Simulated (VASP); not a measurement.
# Sb3S5 (F-43m) in VASP: a series of runs

Sb3S5 is run at these levels: PBE; tasks: single point, relaxation of cell and atoms.

Program: VASP 6.6.1. These are calculated values, not measurements. Logs are shortened: lines on timing, memory, paths and dates and some standing lists are left out, and cuts for length are marked.

## Step 1: The cell of the first run

It takes space group F-43m (No. 216, cubic). The conventional cell has a = 10.527 Å, b = 10.527 Å, c = 10.527 Å, α = 90.00°, β = 90.00°, γ = 90.00°. Sb (site symmetry -43m) has 16 S at 4.34 to 4.56 Å and 10 Sb at 4.56 to 5.26 Å within 5.7 Å. Sb (site symmetry -43m) has 18 S at 4.39 to 5.26 Å and 8 Sb at 4.56 Å within 5.8 Å. Sb (site symmetry -43m) has 4 S at 2.43 Å within 3.2 Å. S (site symmetry 3m) has 1 S at 2.13 Å and 1 Sb at 2.43 Å within 2.8 Å. S (site symmetry -43m) has 4 S at 2.13 Å within 2.8 Å.

The cell was generated, and may not be a known phase.

## Step 2: Single point, PBE

Input file INCAR:

```
SYSTEM = Sb3S5
ALGO = Normal
EDIFF = 1E-6
ENCUT = 500
GGA = PE
GGA_COMPAT = .False.
ISIF = 2
ISMEAR = 0
LASPH = .True.
LCHARG = .False.
LREAL = .False.
LWAVE = .False.
NBANDS = 32
NELM = 120
PREC = Accurate
SIGMA = 0.2
```

Input file KPOINTS:

```
k-points
0
Gamma
  3 3 3
  0 0 0
```

Input file POSCAR:

```
Sb3S5
1.0
    0.0000000000      5.2634260415      5.2634260415
    5.2634260415      0.0000000000      5.2634260415
    5.2634260415      5.2634260415      0.0000000000
Sb S
3 5
Direct
    0.5000000000      0.5000000000      0.5000000000
    0.7500000000      0.7500000000      0.7500000000
    0.0000000000      0.0000000000      0.0000000000
    0.1330433766      0.1330433766      0.1330433766
    0.1330433766      0.1330433766      0.6008698702
    0.1330433766      0.6008698702      0.1330433766
    0.6008698702      0.1330433766      0.1330433766
    0.2500000000      0.2500000000      0.2500000000
```

Potentials or basis: VASP PAW PBE potentials, release 64 (Sb, S).

Command:

```sh
$ cat potpaw_PBE.64/Sb/POTCAR potpaw_PBE.64/S/POTCAR > POTCAR
$ mpirun -np 1 vasp_std > vasp.out
```

OUTCAR:

```text
SYSTEM = Sb3S5
   EDIFF = 1E-6
   ENCUT = 500
   GGA = PE
   ISIF = 2
   ISMEAR = 0
   LASPH = .True.
   LREAL = .False.
   NELM = 120
   PREC = Accurate

 ion  position               nearest neighbor table
   1  0.500  0.500  0.500-
   2  0.750  0.750  0.750-
   3  0.000  0.000  0.000-   4 2.43   5 2.43   6 2.43   7 2.43
   4  0.133  0.133  0.133-   8 2.13   3 2.43
   5  0.133  0.133  0.601-   8 2.13   3 2.43
   6  0.133  0.601  0.133-   8 2.13   3 2.43
   7  0.601  0.133  0.133-   8 2.13   3 2.43
   8  0.250  0.250  0.250-   5 2.13   6 2.13   7 2.13   4 2.13

  LATTYP: Found a face centered cubic cell.
 ALAT       =    10.5268520830

  Lattice vectors:

 A1 = (   0.0000000000,   5.2634260415,   5.2634260415)
 A2 = (   5.2634260415,   0.0000000000,   5.2634260415)
 A3 = (   5.2634260415,   5.2634260415,   0.0000000000)

Analysis of symmetry for initial positions (statically):
=====================================================================
 Subroutine PRICEL returns:
 Original cell was already a primitive cell.

 Routine SETGRP: Setting up the symmetry group for a
 face centered cubic supercell.

 Subroutine GETGRP returns: Found 24 space group operations
 (whereof 24 operations were pure point group operations)
 out of a pool of 48 trial point group operations.

The static configuration has the point symmetry T_d .

Analysis of symmetry for dynamics (positions and initial velocities):
=====================================================================
 Subroutine PRICEL returns:
 Original cell was already a primitive cell.

 Routine SETGRP: Setting up the symmetry group for a
 face centered cubic supercell.

 Subroutine GETGRP returns: Found 24 space group operations
 (whereof 24 operations were pure point group operations)
 out of a pool of 48 trial point group operations.

The dynamic configuration has the point symmetry T_d .

 Subroutine INISYM returns: Found 24 space group operations
 (whereof 24 operations are pure point group operations),
 and found     1 'primitive' translations

----------------------------------------------------------------------------------------

                                     Primitive cell

  volume of cell :     291.6323

  direct lattice vectors                    reciprocal lattice vectors
     0.000000000  5.263426041  5.263426041    -0.094995160  0.094995160  0.094995160
     5.263426041  0.000000000  5.263426041     0.094995160 -0.094995160  0.094995160
     5.263426041  5.263426041  0.000000000     0.094995160  0.094995160 -0.094995160

  length of vectors
     7.443608492  7.443608492  7.443608492     0.164536444  0.164536444  0.164536444

  position of ions in fractional coordinates (direct lattice)
     0.500000000  0.500000000  0.500000000
     0.750000000  0.750000000  0.750000000
     0.000000000  0.000000000  0.000000000
     0.133043377  0.133043377  0.133043377
     0.133043377  0.133043377  0.600869870
     0.133043377  0.600869870  0.133043377
     0.600869870  0.133043377  0.133043377
     0.250000000  0.250000000  0.250000000

  ion indices of the primitive-cell ions
   primitive index   ion index
                 1           1
                 2           2
                 3           3
                 4           4
                 5           5
                 6           6
                 7           7
                 8           8

----------------------------------------------------------------------------------------

 KPOINTS: k-points

Automatic generation of k-mesh.
 Grid dimensions read from file:
 generate k-points for:    3    3    3

 Generating k-lattice:

  Cartesian coordinates                     Fractional coordinates (reciprocal lattice)
    -0.031665053  0.031665053  0.031665053     0.333333333  0.000000000  0.000000000
     0.031665053 -0.031665053  0.031665053     0.000000000  0.333333333  0.000000000
     0.031665053  0.031665053 -0.031665053     0.000000000  0.000000000  0.333333333

  Length of vectors
     0.054845481  0.054845481  0.054845481

  Shift w.r.t. Gamma in fractional coordinates (k-lattice)
     0.000000000  0.000000000  0.000000000

 Subroutine IBZKPT returns following result:
 ===========================================

 Found      4 irreducible k-points:

 Following reciprocal coordinates:
            Coordinates               Weight
  0.000000  0.000000  0.000000      1.000000
  0.333333  0.000000  0.000000      8.000000
  0.333333  0.333333  0.000000      6.000000
 -0.333333  0.333333  0.000000     12.000000
   k-points           NKPTS =      4   k-points in BZ     NKDIM =      4   number of bands    NBANDS=     32
   number of dos      NEDOS =    301   number of ions     NIONS =      8
   total plane-waves  NPLWV = 157464
   dimension x,y,z NGX =    54 NGY =   54 NGZ =   54
   dimension x,y,z NGXF=   108 NGYF=  108 NGZF=  108
   ions per type =               3   5
   NGX,Y,Z   is equivalent  to a cutoff of  12.06, 12.06, 12.06 a.u.
   NGXF,Y,Z  is equivalent  to a cutoff of  24.12, 24.12, 24.12 a.u.
 SYSTEM =  Sb3S5
   PREC   = accura    normal or accurate (medium, high low for compatibility)
   ISTART =      0    job   : 0-new  1-cont  2-samecut
   ICHARG =      2    charge: 1-file 2-atom 10-const
   ISPIN  =      1    spin polarized calculation?
   LNONCOLLINEAR =      F non collinear calculations
   LSORBIT =      F    spin-orbit coupling
   LASPH  =      T    aspherical Exc in radial PAW
   ENCUT  =  500.0 eV  36.75 Ry    6.06 a.u.  13.57 13.57 13.57*2*pi/ulx,y,z
   NELM   =    120;   NELMIN=  2; NELMDL= -5     # of ELM steps
   EDIFF  = 0.1E-05   stopping-criterion for ELM
   LREAL  =      F    real-space projection
   EDIFFG = 0.1E-04   stopping-criterion for IOM
   NSW    =      0    number of steps for IOM
   IBRION =     -1    ionic relax: 0-MD 1-quasi-New 2-CG
   NFREE  =      0    steps in history (QN), initial steepest desc. (CG)
   ISIF   =      2    stress and relaxation
   ISYM   =      2    0-nonsym 1-usesym 2-fastsym
   POTIM  = 0.5000    time-step for ionic-motion
   TEBEG  =    0.0;   TEEND  =   0.0 temperature during run
   PSTRESS=    0.0 pullay stress
   NELECT =      45.0000    total number of electrons
   NUPDOWN=      -1.0000    fix difference up-down
   EMIN   =  10.00;   EMAX   =-10.00  energy-range for DOS
   EFERMI =   0.00;   METHOD = LEGACY
   ISMEAR =     0;   SIGMA  =   0.20  broadening in eV -4-tet -1-fermi 0-gaus
   EFERMI_NEDOS =   21; number of points for ismear=-14 and -15
   IALGO  =     38    algorithm
   IMIX   =      4    mixing-type and parameters
     AMIX     =   0.40;   BMIX     =  1.00
     AMIX_MAG =   1.60;   BMIX_MAG =  1.00
  volume/ion in A,a.u.               =      36.45       246.00
  Fermi-wavevector in a.u.,A,eV,Ry     =   0.878079  1.659330 10.490412  0.771024
  Thomas-Fermi vector in A             =   1.998116
   LORBIT       =      0    0 simple, 1 ext, 2 COOP (PROOUT), +10 PAW based schemes
   GGA     = PE    functional components
   LHFCALC =     F    Hartree Fock is set to
   AEXX    =    0.0000 exact exchange contribution
   IVDW    =     0    specifies the selected vdW correction
   LEPSILON=     F    determine dielectric tensor
   LRPA    =     F    only Hartree local field effects (RPA)
 non-spin polarized calculation
 Gauss-broadening in eV      SIGMA  =   0.20
  energy-cutoff  :      500.00
  volume of cell :      291.63
 maximum number of plane-waves:      7423
 NGX is ok and might be reduce to    54

 number of electron      45.0000002 magnetization

 Free energy of the ion-electron system (eV)
  ---------------------------------------------------
  ext. energy  EPLUGINS =         0.00000000
  ---------------------------------------------------
  free energy    TOTEN  =       -24.69589504 eV

  energy without entropy =      -24.54052665  energy(sigma->0) =      -24.61821084

 E-fermi :   1.8256     XC(G=0):  -7.6495

 val. band max:        1.6373523296   @ k =   0.0000   0.0000   0.0000
 cond. band min:       1.8471755928   @ k =   0.3333   0.3333   0.0000
 fundamental gap:      0.2098232631
 Fermi energy:         1.8256083651

 k-point     1 :       0.0000    0.0000    0.0000
  band No.  band energies     occupation
      1     -15.0047      2.00000
      2     -10.9330      2.00000
      3     -10.9330      2.00000
      4     -10.9330      2.00000
      5     -10.6750      2.00000
      6      -6.6241      2.00000
[... 24 lines left out ...]
     31       7.6152      0.00000
     32       7.6633      0.00000

 k-point     2 :       0.3333    0.0000    0.0000
  band No.  band energies     occupation
      1     -14.9774      2.00000
      2     -11.6454      2.00000
      3     -10.9360      2.00000
      4     -10.9360      2.00000
      5      -9.5508      2.00000
      6      -6.6526      2.00000
[... 24 lines left out ...]
     31       6.7939      0.00000
     32       6.8794      0.00000

 k-point     3 :       0.3333    0.3333    0.0000
  band No.  band energies     occupation
      1     -14.9680      2.00000
      2     -11.7576      2.00000
      3     -10.9392      2.00000
      4     -10.9392      2.00000
      5      -9.2188      2.00000
      6      -6.9968      2.00000
[... 24 lines left out ...]
     31       6.3914      0.00000
     32       6.3914      0.00000

 k-point     4 :      -0.3333    0.3333    0.0000
  band No.  band energies     occupation
      1     -14.9584      2.00000
      2     -11.8563      2.00000
      3     -10.9426      2.00000
      4     -10.9391      2.00000
      5      -8.7927      2.00000
      6      -7.4608      2.00000
[... 24 lines left out ...]
     31       6.1723      0.00000
     32       6.3653      0.00000

------------------------ aborting loop because EDIFF is reached ----------------------------------------

  FORCE on cell =-STRESS in cart. coord.  units (eV):
  Direction    XX          YY          ZZ          XY          YZ          ZX
  --------------------------------------------------------------------------------------
  -------------------------------------------------------------------------------------
  Total        0.6061266      0.6061266      0.6061266      0.0000000      0.0000000     -0.0000000
  in kB        3.3299551      3.3299551      3.3299551      0.0000000      0.0000000     -0.0000000
  external PRESSURE =       3.3299551 kB  Pullay stress =       0.0000000 kB

 VOLUME and BASIS-vectors are now :
 -----------------------------------------------------------------------------
  energy-cutoff  :      500.00
  volume of cell :      291.63
      direct lattice vectors                 reciprocal lattice vectors
     0.000000000  5.263426041  5.263426041    -0.094995160  0.094995160  0.094995160
     5.263426041  0.000000000  5.263426041     0.094995160 -0.094995160  0.094995160
     5.263426041  5.263426041  0.000000000     0.094995160  0.094995160 -0.094995160

 POSITION                                       TOTAL-FORCE (eV/Angst)
 -----------------------------------------------------------------------------------
      5.26343      5.26343      5.26343         0.000000      0.000000      0.000000
      7.89514      7.89514      7.89514         0.000000      0.000000      0.000000
      0.00000      0.00000      0.00000         0.000000      0.000000      0.000000
      1.40053      1.40053      1.40053         0.042125      0.042125      0.042125
      3.86290      3.86290      1.40053        -0.042125     -0.042125      0.042125
      3.86290      1.40053      3.86290        -0.042125      0.042125     -0.042125
      1.40053      3.86290      3.86290         0.042125     -0.042125     -0.042125
      2.63171      2.63171      2.63171         0.000000      0.000000      0.000000
 -----------------------------------------------------------------------------------
    total drift:                               -0.000000     -0.000000     -0.000000

  FREE ENERGIE OF THE ION-ELECTRON SYSTEM (eV)
  ---------------------------------------------------
  free  energy   TOTEN  =       -24.6958950378 eV

  energy  without entropy=      -24.5405266460  energy(sigma->0) =      -24.61821084
```

It took 86 s on 1 thread of Intel Xeon (Emerald Rapids), shared host; peak memory 0.39 GiB.

What came out:

```yaml
Free_energy: -24.6959 eV
Pressure: 0.3 GPa
Largest_force: 0.073 eV/Å
Band_gap_on_the_k_mesh: zero (an odd number of electrons rules out a gap without spin polarisation)
```

Forces on the atoms (eV/Å):
```
Sb   0.000  0.000  0.000
Sb   0.000  0.000  0.000
Sb   0.000  0.000  0.000
S    0.042  0.042  0.042
S   -0.042 -0.042  0.042
S   -0.042  0.042 -0.042
S    0.042 -0.042 -0.042
S    0.000  0.000  0.000
```

Caveat: spin-orbit coupling is left out, which moves the levels of the heavy elements; an odd number of electrons without spin polarisation forces a metal; a magnetic or distorted state may lie lower.

## Step 3: Relaxation of cell and atoms, PBE

This run uses another cell than the first one, of 28.18 Å³/atom.

Input file INCAR:

```
ALGO = Normal
EDIFF = 1E-7
EDIFFG = -0.08
ENCUT = 500
GGA = PE
GGA_COMPAT = F
IBRION = 2
ISIF = 3
ISMEAR = 0
LASPH = T
LCHARG = F
LREAL = F
LWAVE = F
NELM = 120
NELMIN = 4
NSW = 36
PREC = Accurate
SIGMA = 0.2
```

Input file KPOINTS:

```
k-points
0
Gamma
  3 3 3
```

Input file POSCAR:

```
Sb3S5
1.0
    0.0000000000      4.8306432000      4.8306432000
    4.8306432000      0.0000000000      4.8306432000
    4.8306432000      4.8306432000      0.0000000000
Sb S
3 5
Direct
    0.5000000000      0.5000000000      0.5000000000
    0.0000000000      0.0000000000      0.0000000000
    0.2500000000      0.2500000000      0.2500000000
    0.8817555800      0.8817555800      0.8817555800
    0.8817555800      0.8817555800      0.3547332500
    0.8817555800      0.3547332500      0.8817555800
    0.3547332500      0.8817555800      0.8817555800
    0.7500000000      0.7500000000      0.7500000000
```

Potentials or basis: VASP PAW PBE potentials, release 64 (Sb, S).

Command:

```sh
$ cat potpaw_PBE.64/Sb/POTCAR potpaw_PBE.64/S/POTCAR > POTCAR
$ mpirun -np 1 vasp_std > vasp.out
```

It took 6.1 min on 1 thread of Intel Xeon 8481C, shared host; peak memory 0.37 GiB.

Results (log left out):

```yaml
Free_energy: -24.6870 eV
Relaxed_volume: 36.94 Å³/atom
Relaxed_cell: a = 7.476 Å, b = 7.476 Å, c = 7.476 Å, α = 60.00°, β = 60.00°, γ = 60.00°
Space_group_after_relaxing_to_0.1_Å: F-43m (No. 216)
Energy_gained_by_relaxing: 1013.3 meV/atom
Ionic_steps: 8
Pressure_after_relaxing: -0.1 GPa
Largest_force_after_relaxing: 0.032 eV/Å
Band_gap_on_the_k_mesh: zero (an odd number of electrons rules out a gap without spin polarisation)
```

Forces in eV/Å, atoms in the order of the input:
```
Sb   0.000  0.000  0.000
Sb   0.000  0.000  0.000
Sb   0.000  0.000  0.000
S    0.019  0.019  0.019
S   -0.019 -0.019  0.019
S   -0.019  0.019 -0.019
S    0.019 -0.019 -0.019
S    0.000  0.000  0.000
```

The path:
| step | energy change (eV) | largest force (eV/Å) | pressure (GPa) | volume (Å³) |
| --- | --- | --- | --- | --- |
| 1 | 0.0000 | 12.2940 | 25.44 | 225.45 |
| 2 | -4.8318 | 2.2313 | -1.05 | 405.21 |
| 3 | -5.6202 | 2.0018 | -1.53 | 380.24 |
| 4 | -6.3192 | 1.8551 | -1.76 | 358.85 |
| 5 | -8.0522 | 0.4985 | 0.77 | 287.00 |
| 6 | -8.0531 | 0.3696 | 1.05 | 284.41 |
| 7 | -8.1016 | 0.1236 | 0.25 | 292.15 |
| 8 | -8.1060 | 0.0323 | -0.05 | 295.49 |

Final structure:
```
Sb S
1.0
     0.00000    5.28652    5.28652
     5.28652    0.00000    5.28652
     5.28652    5.28652    0.00000
Sb S
3 5
Direct
  0.50000 0.50000 0.50000
  0.00000 0.00000 0.00000
  0.25000 0.25000 0.25000
  0.86659 0.86659 0.86659
  0.86659 0.86659 0.40022
  0.86659 0.40022 0.86659
  0.40022 0.86659 0.86659
  0.75000 0.75000 0.75000
```

Levels at points of the mesh, in eV from the Fermi level:
```tsv
k point	band 19	band 20	band 21	band 22	band 23	band 24	band 25	band 26
(0.00, 0.00, 0.00)	-0.82	-0.75	-0.75	-0.75	-0.18	-0.18	-0.18	0.70
```

Caveat: the k points lie up to 0.34 Å⁻¹ apart in the final cell, too coarse for converged energies and pressures of a metal; the volume moved by over 15 % at a fixed basis, so the end points are rough; spin-orbit coupling is left out, which moves the levels of the heavy elements; an odd number of electrons without spin polarisation forces a metal; a magnetic or distorted state may lie lower; the relaxation stopped at a loose force limit of 0.08 eV/Å, so its end isn't a converged minimum.

The gap in the log of VASP goes by the Fermi energy; the results here count the filled bands.